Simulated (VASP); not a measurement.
# MnO2 (Pmmn) in VASP: notebook

The runs below take MnO2 through single point, with PBEsol.

Program: VASP 6.6.1. These are calculated values, not measurements. Logs are shortened: lines on timing, memory, paths and dates and some standing lists are left out, and cuts for length are marked.

## Step 1: The cell of the first run

It takes space group Pmmn (No. 59, orthorhombic). The conventional cell has a = 2.904 Å, b = 3.845 Å, c = 6.164 Å, α = 90.00°, β = 90.00°, γ = 90.00°. Mn (site symmetry mm2) has 6 O at 1.83 to 2.05 Å within 2.4 Å. O (site symmetry mm2) has 2 Mn at 1.83 Å within 2.4 Å. Within 2.6 Å of O (site symmetry mm2) lie 4 Mn at 1.98 to 2.05 Å and 5 O at 2.56 to 2.59 Å.

## Step 2: Single point, PBEsol, non-collinear spin, typed start

INCAR

```
PREC = Accurate ; ENCUT = 520
EDIFF = 1E-6 ; ISMEAR = -1
SIGMA = 0.05 ; LREAL = False
LASPH = True ; NELM = 150
ALGO = Normal ; ISIF = 2
LWAVE = False ; LCHARG = True
LNONCOLLINEAR = True ; MAGMOM = -0.125 0.911 1.877 -3.956 0.804 0.159 0 0 0 0 0 0 0 0 0 0 0 0
LORBIT = 11 ; LMAXMIX = 4
GGA = PS ; LVHAR = True
NBANDS = 66
```

KPOINTS

```
Automatic mesh
0
Gamma
  7 5 3
```

POSCAR

```
MnO2
1.0
    2.9041580000      0.0000000000      0.0000000000
    0.0000000000      3.8448100000      0.0000000000
    0.0000000000      0.0000000000      6.1642640000
Mn O
2 4
Direct
    0.5000000000      0.5000000000      0.3433015000
    0.0000000000      0.0000000000      0.6566985000
    0.5000000000      0.0000000000      0.8375675000
    0.0000000000      0.5000000000      0.1624325000
    0.5000000000      0.0000000000      0.4217995000
    0.0000000000      0.5000000000      0.5782005000
```

Potentials or basis: VASP PAW PBE potentials, release 64 (Mn_pv, O).

Run with:

```sh
$ cat potpaw_PBE.64/Mn_pv/POTCAR potpaw_PBE.64/O/POTCAR > POTCAR
$ mpirun -np 1 vasp_ncl > vasp.out
```

OUTCAR:

```text
PREC = Accurate
   ENCUT = 520
   EDIFF = 1E-6
   ISMEAR = -1
   LREAL = False
   LASPH = True
   NELM = 150
   ISIF = 2
   LNONCOLLINEAR = True
   LORBIT = 11
   GGA = PS

 ion  position               nearest neighbor table
   1  0.500  0.500  0.343-   4 1.83   4 1.83   5 1.98   5 1.98   6 2.05   6 2.05   2 3.09   2 3.09
                             2 3.09   2 3.09
   2  0.000  0.000  0.657-   3 1.83   3 1.83   6 1.98   6 1.98   5 2.05   5 2.05   1 3.09   1 3.09
                             1 3.09   1 3.09
   3  0.500  0.000  0.838-   2 1.83   2 1.83
   4  0.000  0.500  0.162-   1 1.83   1 1.83
   5  0.500  0.000  0.422-   1 1.98   1 1.98   2 2.05   2 2.05
   6  0.000  0.500  0.578-   2 1.98   2 1.98   1 2.05   1 2.05

  LATTYP: Found a simple orthorhombic cell.
 ALAT       =     2.9041580000
 B/A-ratio  =     1.3238983554
 C/A-ratio  =     2.1225649569

  Lattice vectors:

 A1 = (   2.9041580000,   0.0000000000,   0.0000000000)
 A2 = (   0.0000000000,   3.8448100000,   0.0000000000)
 A3 = (   0.0000000000,   0.0000000000,   6.1642640000)

Analysis of symmetry for initial positions (statically):
=====================================================================
 Subroutine PRICEL returns:
 Original cell was already a primitive cell.

 Routine SETGRP: Setting up the symmetry group for a
 simple orthorhombic supercell.

 Subroutine GETGRP returns: Found  8 space group operations
 (whereof  4 operations were pure point group operations)
 out of a pool of  8 trial point group operations.

The static configuration has the point symmetry C_2v.
 The point group associated with its full space group is D_2h.

Analysis of symmetry for dynamics (positions and initial velocities):
=====================================================================
 Subroutine PRICEL returns:
 Original cell was already a primitive cell.

 Routine SETGRP: Setting up the symmetry group for a
 simple orthorhombic supercell.

 Subroutine GETGRP returns: Found  8 space group operations
 (whereof  4 operations were pure point group operations)
 out of a pool of  8 trial point group operations.

The dynamic configuration has the point symmetry C_2v.
 The point group associated with its full space group is D_2h.

Analysis of structural, dynamic, and magnetic symmetry:
=====================================================================
 Subroutine PRICEL returns:
 Original cell was already a primitive cell.

[... 163 lines left out ...]

 val. band max:        2.9814186910   @ k =  -0.4286   0.0000   0.3333
 cond. band min:       3.0105267526   @ k =   0.4286   0.0000   0.0000
 fundamental gap:      0.0291080617
 Fermi energy:         2.9903977412

 k-point     1 :       0.0000    0.0000    0.0000
  band No.  band energies     occupation
      1     -47.4760      1.00000
      2     -47.4526      1.00000
      3     -47.4493      1.00000
      4     -47.4302      1.00000
      5     -47.4226      1.00000
      6     -47.4171      1.00000
[... 1549 lines left out ...]
     61       6.0239      0.00000
     62       6.2932      0.00000

 [... further k-points ...]

 [bands above 62 left out]

------------------------ aborting loop because EDIFF is reached ----------------------------------------

  FORCE on cell =-STRESS in cart. coord.  units (eV):
  Direction    XX          YY          ZZ          XY          YZ          ZX
  --------------------------------------------------------------------------------------
  -------------------------------------------------------------------------------------
  Total       -7.5484350     -4.5087765     -4.2468268     -0.0003611     -0.0002463      0.0029411
  in kB     -175.7078446   -104.9525366    -98.8550321     -0.0084058     -0.0057334      0.0684612
  external PRESSURE =    -126.5051378 kB  Pullay stress =       0.0000000 kB

 VOLUME and BASIS-vectors are now :
 -----------------------------------------------------------------------------
  energy-cutoff  :      520.00
  volume of cell :       68.83
      direct lattice vectors                 reciprocal lattice vectors
     2.904158000  0.000000000  0.000000000     0.344333883  0.000000000  0.000000000
     0.000000000  3.844810000  0.000000000     0.000000000  0.260090876  0.000000000
     0.000000000  0.000000000  6.164264000     0.000000000  0.000000000  0.162225369

 POSITION                                       TOTAL-FORCE (eV/Angst)
 -----------------------------------------------------------------------------------
      1.45208      1.92240      2.11620         0.000045     -0.000027     -0.298282
      0.00000      0.00000      4.04806         0.000394      0.000750      0.296817
      1.45208      0.00000      5.16299        -0.000044     -0.000483     -1.071426
      0.00000      1.92240      1.00128        -0.000374      0.000124      1.071326
      1.45208      0.00000      2.60008        -0.000215     -0.000077      0.222011
      0.00000      1.92240      3.56418         0.000195     -0.000287     -0.220446
 -----------------------------------------------------------------------------------
    total drift:                               -0.000986     -0.000046     -0.001390

  FREE ENERGIE OF THE ION-ELECTRON SYSTEM (eV)
  ---------------------------------------------------
  free  energy   TOTEN  =       -49.3153238031 eV

  energy  without entropy=      -49.3068646756  energy(sigma->0) =      -49.31109424

 total charge

# of ion       s       p       d       tot
------------------------------------------
    1        0.332   6.397   4.905  11.634
    2        0.332   6.397   4.906  11.635
    3        1.586   3.320   0.000   4.906
    4        1.586   3.319   0.000   4.905
    5        1.564   3.410   0.000   4.973
    6        1.564   3.410   0.000   4.974
--------------------------------------------------
tot          6.964  26.253   9.811  43.028

 magnetization (x)

# of ion       s       p       d       tot
------------------------------------------
    1       -0.011  -0.012  -1.139  -1.161
    2       -0.018  -0.021  -2.384  -2.424
    3       -0.003  -0.093   0.000  -0.096
    4       -0.001  -0.037   0.000  -0.039
    5       -0.004   0.009   0.000   0.005
    6       -0.005   0.011   0.000   0.006
--------------------------------------------------
tot         -0.043  -0.143  -3.523  -3.709

 magnetization (y)

# of ion       s       p       d       tot
------------------------------------------
    1        0.010   0.011   1.233   1.254
    2        0.008   0.009   0.908   0.925
    3        0.001   0.032   0.000   0.033
    4        0.002   0.049   0.000   0.050
    5        0.003  -0.007   0.000  -0.004
    6        0.003  -0.006   0.000  -0.003
--------------------------------------------------
tot          0.026   0.088   2.141   2.255

 magnetization (z)

# of ion       s       p       d       tot
------------------------------------------
    1        0.017   0.019   2.162   2.198
    2        0.009   0.010   0.995   1.015
    3        0.001   0.035   0.000   0.036
    4        0.003   0.084   0.000   0.087
    5        0.005  -0.010   0.000  -0.005
    6        0.004  -0.008   0.000  -0.005
--------------------------------------------------
tot          0.039   0.130   3.157   3.326
```

Wall time 60 min (1 thread of Intel Xeon 6975P-C (Granite Rapids), shared host); peak memory 0.76 GiB.

Results:

```yaml
Free_energy: -49.3153 eV
Pressure: -12.7 GPa
Largest_force: 1.071 eV/Å
Band_gap_on_the_k_mesh: zero (bands 50 and 51 overlap by 0.46 eV)
Net_moment: 5.67 μB per cell
Valence_electrons_inside_the_program's_atomic_spheres: Mn 11.63; O 4.91, 4.97 (each value once)
```

Forces in eV/Å, atoms in the order of the input:
```
Mn   0.000  0.000 -0.298
Mn   0.000  0.001  0.297
O    0.000  0.000 -1.071
O    0.000  0.000  1.071
O    0.000  0.000  0.222
O    0.000  0.000 -0.220
```

Stress tensor (GPa, compression positive):
```
-17.57   0.00   0.01
  0.00 -10.50   0.00
  0.01   0.00  -9.89
```

Levels at points of the mesh, in eV from the Fermi level:
```csv
k point,band 47,band 48,band 49,band 50,band 51,band 52,band 53,band 54
"(0.00, 0.00, 0.00)",-1.36,-0.92,-0.12,0.14,0.46,0.56,0.64,0.92
```

Moments on the atoms (μB; x, y, z):
```
Mn  -1.16  1.25  2.20
Mn  -2.42  0.93  1.01
O   -0.10  0.03  0.04
O   -0.04  0.05  0.09
O    0.01  0.00 -0.01
O    0.01  0.00 -0.01
```

Caveat: the stress differs along the axes, from -18 to -10 GPa; the PAW data sets were made with another functional, which shifts forces and pressure a little; semilocal functionals often make such compounds metallic where correlation or magnetic order opens a gap, which also shifts bond lengths.

## Step 3: Single point, PBEsol

INCAR

```
SYSTEM = MnO2
  PREC = Accurate
  ENCUT = 700
  EDIFF = 1E-6
  ISMEAR = -1
  SIGMA = 0.05
  LREAL = .FALSE.
  LASPH = .TRUE.
  NELM = 120
  ALGO = Normal
  ISIF = 2
  LWAVE = .FALSE.
  LCHARG = .FALSE.
  GGA = PS
  NBANDS = 36
  GGA_COMPAT = .FALSE.
```

KPOINTS

```
regular mesh
0
G
  9 7 5
  0 0 0
```

POSCAR is that of step 2.

Potentials or basis: VASP PAW PBE potentials, release 64 (Mn_sv, O).

Run with:

```sh
$ cat potpaw_PBE.64/Mn_sv/POTCAR potpaw_PBE.64/O/POTCAR > POTCAR
$ mpirun -np 1 vasp_std > vasp.out
```

Run time: 9.3 min. Hardware: 1 thread of AMD EPYC, shared host; peak memory 0.3 GiB.

The run converged. Its results:

| Property | Result |
| --- | --- |
| Free energy | -48.1476 eV |
| Pressure | -23.1 GPa |
| Largest force | 3.248 eV/Å |
| Band gap on the k mesh | zero (bands 27 and 28 overlap by 0.34 eV) |

Forces in eV/Å, atoms in the order of the input:
```
Mn   0.000  0.000 -2.248
Mn   0.000  0.000  2.248
O    0.000  0.000 -3.248
O    0.000  0.000  3.248
O    0.000  0.000  0.480
O    0.000  0.000 -0.480
```

Stress tensor (GPa, compression positive):
```
-28.83   0.00   0.00
  0.00 -17.84   0.00
  0.00   0.00 -22.77
```

Levels at points of the mesh, in eV from the Fermi level:
| k point | band 24 | band 25 | band 26 | band 27 | band 28 | band 29 | band 30 | band 31 |
| --- | --- | --- | --- | --- | --- | --- | --- | --- |
| (0.00, 0.00, 0.00) | -1.92 | -0.92 | -0.50 | -0.11 | 0.07 | 0.75 | 1.17 | 1.25 |

Caveat: the stress differs along the axes, from -29 to -18 GPa; the PAW data sets were made with another functional, which shifts forces and pressure a little; the run has no spin polarisation; semilocal functionals often make such compounds metallic where correlation or magnetic order opens a gap, which also shifts bond lengths. Spin polarisation is off, so any magnetic state and its effect on volume and gap are missing.

The gap in the log of VASP goes by the Fermi energy; the results here count the filled bands.